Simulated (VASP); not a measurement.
## TiCdO6: single point with LDA

TiCdO6:

```
O Cd Ti
1.0
     5.42547    0.00000    0.00000
    -2.71273    4.69859    0.00000
    -2.71273    1.56620    3.27211
O Cd Ti
6 1 1
Direct
  0.48297 0.93558 0.17799
  0.06442 0.36941 0.17799
  0.63059 0.51703 0.17799
  0.51703 0.06442 0.82201
  0.93558 0.63059 0.82201
  0.36941 0.48297 0.82201
  0.00000 0.00000 0.00000
  0.50000 0.50000 0.50000
```

```json
{
  "Program": "VASP 6.6.1",
  "Task": "single point",
  "Functional": "LDA",
  "Potentials or basis": "VASP PAW LDA potentials, release 64 (O, Cd, Ti_sv)",
  "Cutoff": "520 eV",
  "k mesh": "4 × 4 × 4",
  "Occupations": "fermi-dirac, width 0.0183 eV",
  "Spin": "no spin polarisation"
}
```

```json
{
 "Pressure": "6.7 GPa",
 "Largest force": "0.334 eV/Å",
 "Band gap on the k mesh": "1.76 eV"
}
```

Forces on the atoms (eV/Å):
```
O   -0.186  0.016  0.278
O    0.079 -0.169  0.278
O    0.107  0.153  0.278
O    0.186 -0.016 -0.278
O   -0.079  0.169 -0.278
O   -0.107 -0.153 -0.278
Cd   0.000  0.000  0.000
Ti   0.000  0.000  0.000
```

Stress tensor (GPa, compression positive):
```
6.35 0.00 0.00
0.00 6.35 0.00
0.00 0.00 7.50
```

Levels at points of the mesh, in eV from the valence-band top:
```csv
k point,band 27,band 28,band 29,band 30,band 31,band 32,band 33,band 34
"(0.00, 0.00, 0.00)",-2.13,-1.01,-0.93,-0.93,2.68,3.32,3.51,3.51
"(0.50, 0.00, 0.00)",-1.36,-1.18,-0.55,-0.25,2.36,2.49,2.93,3.17
"(0.50, 0.50, 0.00)",-1.27,-0.61,-0.37,-0.24,1.86,2.12,2.95,3.66
"(0.00, 0.00, 0.50)",-0.22,-0.22,0.00,0.00,1.76,2.02,2.02,3.85
```

Wall time 81 s on 1 thread of Intel(R) Xeon(R) Platinum 8488C (Sapphire Rapids) (shared host), peak memory 0.21 GiB.

Caveat: the cell stands under pressure. A k mesh can miss the band edges.
